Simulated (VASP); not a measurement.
# GaN (F-43m) in VASP: single point with LDA

Aim: the single point of GaN with LDA.

Everything below comes from runs of VASP 6.6.1. Logs are shortened: lines on timing, memory, paths and dates and some standing lists are left out, and cuts for length are marked.

### 1 The cell of the first run

The structure is cubic, space group F-43m (No. 216). Conventional cell: a = 4.411 Å, b = 4.411 Å, c = 4.411 Å, α = 90.00°, β = 90.00°, γ = 90.00°. Ga (site symmetry -43m) has 4 N at 1.91 Å within 2.5 Å. Within 2.5 Å of N (site symmetry -43m) lie 4 Ga at 1.91 Å.

### 2 Single point, LDA

INCAR

```
SYSTEM = GaN
  ALGO = Normal
  EDIFF = 1E-6
  ENCUT = 600
  GGA_COMPAT = .False.
  ISIF = 2
  ISMEAR = 0
  LASPH = .True.
  LCHARG = .True.
  LELF = .True.
  LREAL = .False.
  LVHAR = .True.
  LWAVE = .False.
  NBANDS = 16
  NELM = 120
  PREC = Accurate
  SIGMA = 0.01
```

KPOINTS

```
k-points
0
Gamma
  10 10 10
  0 0 0
```

POSCAR

```
GaN
1.0
    0.0000000000      2.2053258603      2.2053258603
    2.2053258603      0.0000000000      2.2053258603
    2.2053258603      2.2053258603      0.0000000000
Ga N
1 1
Direct
    0.0000000000      0.0000000000      0.0000000000
    0.2500000000      0.2500000000      0.2500000000
```

Potentials or basis: VASP PAW LDA potentials, release 64 (Ga_d, N).

Run with:

```bash
cat potpaw_LDA.64/Ga_d/POTCAR potpaw_LDA.64/N/POTCAR > POTCAR
mpirun -np 1 vasp_std > vasp.out
```

OUTCAR:

```text
SYSTEM = GaN
   EDIFF = 1E-6
   ENCUT = 600
   ISIF = 2
   ISMEAR = 0
   LASPH = .True.
   LREAL = .False.
   NELM = 120
   PREC = Accurate

 ion  position               nearest neighbor table
   1  0.000  0.000  0.000-   2 1.91   2 1.91   2 1.91   2 1.91
   2  0.250  0.250  0.250-   1 1.91   1 1.91   1 1.91   1 1.91

  LATTYP: Found a face centered cubic cell.
 ALAT       =     4.4106517206

  Lattice vectors:

 A1 = (   0.0000000000,   2.2053258603,   2.2053258603)
 A2 = (   2.2053258603,   0.0000000000,   2.2053258603)
 A3 = (   2.2053258603,   2.2053258603,   0.0000000000)

Analysis of symmetry for initial positions (statically):
=====================================================================
 Subroutine PRICEL returns:
 Original cell was already a primitive cell.

 Routine SETGRP: Setting up the symmetry group for a
 face centered cubic supercell.

 Subroutine GETGRP returns: Found 24 space group operations
 (whereof 24 operations were pure point group operations)
 out of a pool of 48 trial point group operations.

The static configuration has the point symmetry T_d .

Analysis of symmetry for dynamics (positions and initial velocities):
=====================================================================
 Subroutine PRICEL returns:
 Original cell was already a primitive cell.

 Routine SETGRP: Setting up the symmetry group for a
 face centered cubic supercell.

 Subroutine GETGRP returns: Found 24 space group operations
 (whereof 24 operations were pure point group operations)
 out of a pool of 48 trial point group operations.

The dynamic configuration has the point symmetry T_d .

 Subroutine INISYM returns: Found 24 space group operations
 (whereof 24 operations are pure point group operations),
 and found     1 'primitive' translations

----------------------------------------------------------------------------------------

                                     Primitive cell

  volume of cell :      21.4510

  direct lattice vectors                    reciprocal lattice vectors
     0.000000000  2.205325860  2.205325860    -0.226723864  0.226723864  0.226723864
     2.205325860  0.000000000  2.205325860     0.226723864 -0.226723864  0.226723864
     2.205325860  2.205325860  0.000000000     0.226723864  0.226723864 -0.226723864

  length of vectors
     3.118801741  3.118801741  3.118801741     0.392697251  0.392697251  0.392697251

  position of ions in fractional coordinates (direct lattice)
     0.000000000  0.000000000  0.000000000
     0.250000000  0.250000000  0.250000000

  ion indices of the primitive-cell ions
   primitive index   ion index
                 1           1
                 2           2

----------------------------------------------------------------------------------------

 KPOINTS: k-points

Automatic generation of k-mesh.
 Grid dimensions read from file:
 generate k-points for:   10   10   10

 Generating k-lattice:

  Cartesian coordinates                     Fractional coordinates (reciprocal lattice)
    -0.022672386  0.022672386  0.022672386     0.100000000  0.000000000  0.000000000
     0.022672386 -0.022672386  0.022672386     0.000000000  0.100000000  0.000000000
     0.022672386  0.022672386 -0.022672386     0.000000000  0.000000000  0.100000000

  Length of vectors
     0.039269725  0.039269725  0.039269725

  Shift w.r.t. Gamma in fractional coordinates (k-lattice)
     0.000000000  0.000000000  0.000000000

 Subroutine IBZKPT returns following result:
 ===========================================

 Found     47 irreducible k-points:

 Following reciprocal coordinates:
            Coordinates               Weight
  0.000000  0.000000  0.000000      1.000000
  0.100000  0.000000  0.000000      8.000000
  0.200000  0.000000  0.000000      8.000000
  0.300000  0.000000  0.000000      8.000000
  0.400000  0.000000  0.000000      8.000000
  0.500000  0.000000  0.000000      4.000000
[... 16 lines left out ...]
  0.300000  0.300000  0.000000      6.000000
  0.400000  0.300000  0.000000     24.000000
 [... further k-points ...]
   k-points           NKPTS =     47   k-points in BZ     NKDIM =     47   number of bands    NBANDS=     16
   number of dos      NEDOS =    301   number of ions     NIONS =      2
   total plane-waves  NPLWV =  21952
   dimension x,y,z NGX =    28 NGY =   28 NGZ =   28
   dimension x,y,z NGXF=    56 NGYF=   56 NGZF=   56
   ions per type =               1   1
   NGX,Y,Z   is equivalent  to a cutoff of  14.93, 14.93, 14.93 a.u.
   NGXF,Y,Z  is equivalent  to a cutoff of  29.85, 29.85, 29.85 a.u.
 SYSTEM =  GaN
   PREC   = accura    normal or accurate (medium, high low for compatibility)
   ISTART =      0    job   : 0-new  1-cont  2-samecut
   ICHARG =      2    charge: 1-file 2-atom 10-const
   ISPIN  =      1    spin polarized calculation?
   LNONCOLLINEAR =      F non collinear calculations
   LSORBIT =      F    spin-orbit coupling
   LASPH  =      T    aspherical Exc in radial PAW
   ENCUT  =  600.0 eV  44.10 Ry    6.64 a.u.   6.23  6.23  6.23*2*pi/ulx,y,z
   NELM   =    120;   NELMIN=  2; NELMDL= -5     # of ELM steps
   EDIFF  = 0.1E-05   stopping-criterion for ELM
   LREAL  =      F    real-space projection
   EDIFFG = 0.1E-04   stopping-criterion for IOM
   NSW    =      0    number of steps for IOM
   IBRION =     -1    ionic relax: 0-MD 1-quasi-New 2-CG
   NFREE  =      0    steps in history (QN), initial steepest desc. (CG)
   ISIF   =      2    stress and relaxation
   ISYM   =      2    0-nonsym 1-usesym 2-fastsym
   POTIM  = 0.5000    time-step for ionic-motion
   TEBEG  =    0.0;   TEEND  =   0.0 temperature during run
   PSTRESS=    0.0 pullay stress
   NELECT =      18.0000    total number of electrons
   NUPDOWN=      -1.0000    fix difference up-down
   EMIN   =  10.00;   EMAX   =-10.00  energy-range for DOS
   EFERMI =   0.00;   METHOD = LEGACY
   ISMEAR =     0;   SIGMA  =   0.01  broadening in eV -4-tet -1-fermi 0-gaus
   EFERMI_NEDOS =   21; number of points for ismear=-14 and -15
   IALGO  =     38    algorithm
   IMIX   =      4    mixing-type and parameters
     AMIX     =   0.40;   BMIX     =  1.00
     AMIX_MAG =   1.60;   BMIX_MAG =  1.00
  volume/ion in A,a.u.               =      10.73        72.38
  Fermi-wavevector in a.u.,A,eV,Ry     =   1.544127  2.917976 32.440737  2.384327
  Thomas-Fermi vector in A             =   2.649692
   LORBIT       =      0    0 simple, 1 ext, 2 COOP (PROOUT), +10 PAW based schemes
   GGA     = CA    functional components
   LHFCALC =     F    Hartree Fock is set to
   AEXX    =    0.0000 exact exchange contribution
   IVDW    =     0    specifies the selected vdW correction
   LEPSILON=     F    determine dielectric tensor
   LRPA    =     F    only Hartree local field effects (RPA)
 non-spin polarized calculation
 Gauss-broadening in eV      SIGMA  =   0.01
  energy-cutoff  :      600.00
  volume of cell :       21.45
 maximum number of plane-waves:       728
 NGX is ok and might be reduce to    28

 number of electron      17.9999998 magnetization

 Free energy of the ion-electron system (eV)
  ---------------------------------------------------
  ext. energy  EPLUGINS =         0.00000000
  ---------------------------------------------------
  free energy    TOTEN  =       -13.92580731 eV

  energy without entropy =      -13.92580731  energy(sigma->0) =      -13.92580731

 E-fermi :   5.9192     XC(G=0): -12.4683

 val. band max:        5.7722758785   @ k =   0.0000   0.0000   0.0000
 cond. band min:       7.9408178600   @ k =   0.0000   0.0000   0.0000
 fundamental gap:      2.1685419815
 Fermi energy:         5.9191942965

 k-point     1 :       0.0000    0.0000    0.0000
  band No.  band energies     occupation
      1     -10.6138      2.00000
      2      -7.8608      2.00000
      3      -7.8608      2.00000
      4      -7.8608      2.00000
      5      -7.4718      2.00000
      6      -7.4718      2.00000
[... 8 lines left out ...]
     15      24.9453      0.00000
     16      24.9453      0.00000

 k-point     2 :       0.1000    0.0000    0.0000
  band No.  band energies     occupation
      1     -10.4870      2.00000
      2      -7.8444      2.00000
      3      -7.8444      2.00000
      4      -7.8252      2.00000
      5      -7.4736      2.00000
      6      -7.4736      2.00000
[... 8 lines left out ...]
     15      23.6426      0.00000
     16      23.6426      0.00000

 k-point     3 :       0.2000    0.0000    0.0000
  band No.  band energies     occupation
      1     -10.1627      2.00000
      2      -7.8064      2.00000
      3      -7.8064      2.00000
      4      -7.6664      2.00000
      5      -7.4725      2.00000
      6      -7.4725      2.00000
[... 8 lines left out ...]
     15      22.8584      0.00000
     16      22.8584      0.00000

 k-point     4 :       0.3000    0.0000    0.0000
  band No.  band energies     occupation
      1      -9.8092      2.00000
      2      -7.7727      2.00000
      3      -7.7727      2.00000
      4      -7.4564      2.00000
      5      -7.4564      2.00000
      6      -7.2466      2.00000
[... 8 lines left out ...]
     15      23.4065      0.00000
     16      23.4065      0.00000

 k-point     5 :       0.4000    0.0000    0.0000
  band No.  band energies     occupation
      1      -9.5950      2.00000
      2      -7.7583      2.00000
      3      -7.7583      2.00000
      4      -7.4291      2.00000
      5      -7.4291      2.00000
      6      -6.5453      2.00000
[... 8 lines left out ...]
     15      24.9237      0.00000
     16      24.9237      0.00000

 k-point     6 :       0.5000    0.0000    0.0000
  band No.  band energies     occupation
      1      -9.5333      2.00000
      2      -7.7558      2.00000
      3      -7.7558      2.00000
      4      -7.4154      2.00000
      5      -7.4154      2.00000
      6      -6.0947      2.00000
[... 8 lines left out ...]
     15      26.0164      0.00000
     16      26.0164      0.00000

 k-point     7 :       0.1000    0.1000    0.0000
  band No.  band energies     occupation
      1     -10.4451      2.00000
      2      -7.8320      2.00000
      3      -7.8299      2.00000
      4      -7.8299      2.00000
      5      -7.4848      2.00000
      6      -7.4630      2.00000
[... 8 lines left out ...]
     15      25.4650      0.00000
     16      25.6860      0.00000

 k-point     8 :       0.2000    0.1000    0.0000
  band No.  band energies     occupation
      1     -10.1877      2.00000
      2      -7.8084      2.00000
      3      -7.7905      2.00000
      4      -7.7209      2.00000
      5      -7.4857      2.00000
      6      -7.4544      2.00000
[... 8 lines left out ...]
     15      24.7873      0.00000
     16      24.9027      0.00000

 k-point     9 :       0.3000    0.1000    0.0000
  band No.  band energies     occupation
      1      -9.8477      2.00000
      2      -7.7764      2.00000
      3      -7.7517      2.00000
      4      -7.5454      2.00000
      5      -7.4393      2.00000
      6      -7.3166      2.00000
[... 8 lines left out ...]
     15      23.9266      0.00000
     16      24.9032      0.00000
[... 172 lines left out ...]
 k-point    19 :       0.5000    0.2000    0.0000
  band No.  band energies     occupation
      1      -9.4429      2.00000
      2      -7.7403      2.00000
      3      -7.6620      2.00000
      4      -7.5283      2.00000
      5      -7.4106      2.00000
      6      -5.9941      2.00000
[... 8 lines left out ...]
     15      26.5626      0.00000
     16      27.0211      0.00000

 k-point    20 :      -0.4000    0.2000    0.0000
  band No.  band energies     occupation
      1      -9.4340      2.00000
      2      -7.7455      2.00000
      3      -7.6693      2.00000
      4      -7.4902      2.00000
      5      -7.4402      2.00000
      6      -5.8343      2.00000
[... 8 lines left out ...]
     15      24.9090      0.00000
     16      26.6248      0.00000

 k-point    21 :      -0.3000    0.2000    0.0000
  band No.  band energies     occupation
      1      -9.5125      2.00000
      2      -7.7466      2.00000
      3      -7.6909      2.00000
      4      -7.4833      2.00000
      5      -7.4813      2.00000
      6      -6.4025      2.00000
[... 8 lines left out ...]
     15      23.5805      0.00000
     16      27.0126      0.00000

 k-point    22 :      -0.2000    0.2000    0.0000
  band No.  band energies     occupation
      1      -9.7004      2.00000
      2      -7.7551      2.00000
      3      -7.7350      2.00000
      4      -7.5015      2.00000
      5      -7.5002      2.00000
      6      -7.0389      2.00000
[... 8 lines left out ...]
     15      23.5930      0.00000
     16      26.9385      0.00000

 k-point    23 :       0.3000    0.3000    0.0000
  band No.  band energies     occupation
      1      -9.5970      2.00000
      2      -7.7050      2.00000
      3      -7.6317      2.00000
      4      -7.6317      2.00000
      5      -7.4113      2.00000
      6      -7.0331      2.00000
[... 8 lines left out ...]
     15      28.3840      0.00000
     16      29.1900      0.00000

 k-point    24 :       0.4000    0.3000    0.0000
  band No.  band energies     occupation
      1      -9.4555      2.00000
      2      -7.7217      2.00000
      3      -7.5912      2.00000
      4      -7.5892      2.00000
      5      -7.3992      2.00000
      6      -6.5230      2.00000
[... 8 lines left out ...]
     15      28.8087      0.00000
     16      29.0106      0.00000

 [... further k-points ...]

------------------------ aborting loop because EDIFF is reached ----------------------------------------

  FORCE on cell =-STRESS in cart. coord.  units (eV):
  Direction    XX          YY          ZZ          XY          YZ          ZX
  --------------------------------------------------------------------------------------
  -------------------------------------------------------------------------------------
  Total        1.0283635      1.0283635      1.0283635      0.0000000      0.0000000      0.0000000
  in kB       76.8084359     76.8084359     76.8084359      0.0000000      0.0000000      0.0000000
  external PRESSURE =      76.8084359 kB  Pullay stress =       0.0000000 kB

 VOLUME and BASIS-vectors are now :
 -----------------------------------------------------------------------------
  energy-cutoff  :      600.00
  volume of cell :       21.45
      direct lattice vectors                 reciprocal lattice vectors
     0.000000000  2.205325860  2.205325860    -0.226723864  0.226723864  0.226723864
     2.205325860  0.000000000  2.205325860     0.226723864 -0.226723864  0.226723864
     2.205325860  2.205325860  0.000000000     0.226723864  0.226723864 -0.226723864

 POSITION                                       TOTAL-FORCE (eV/Angst)
 -----------------------------------------------------------------------------------
      0.00000      0.00000      0.00000         0.000000      0.000000      0.000000
      1.10266      1.10266      1.10266        -0.000000     -0.000000     -0.000000
 -----------------------------------------------------------------------------------
    total drift:                               -0.000001     -0.000001     -0.000000

  FREE ENERGIE OF THE ION-ELECTRON SYSTEM (eV)
  ---------------------------------------------------
  free  energy   TOTEN  =       -13.9258073066 eV

  energy  without entropy=      -13.9258073066  energy(sigma->0) =      -13.92580731
```

Wall time 30 s (1 thread of Intel Xeon 8481C, shared host); peak memory 0.15 GiB.

Results:

- Free energy: -13.9258 eV
- Pressure: 7.7 GPa
- Band gap on the k mesh: 2.17 eV

Caveat: the cell stands under pressure.
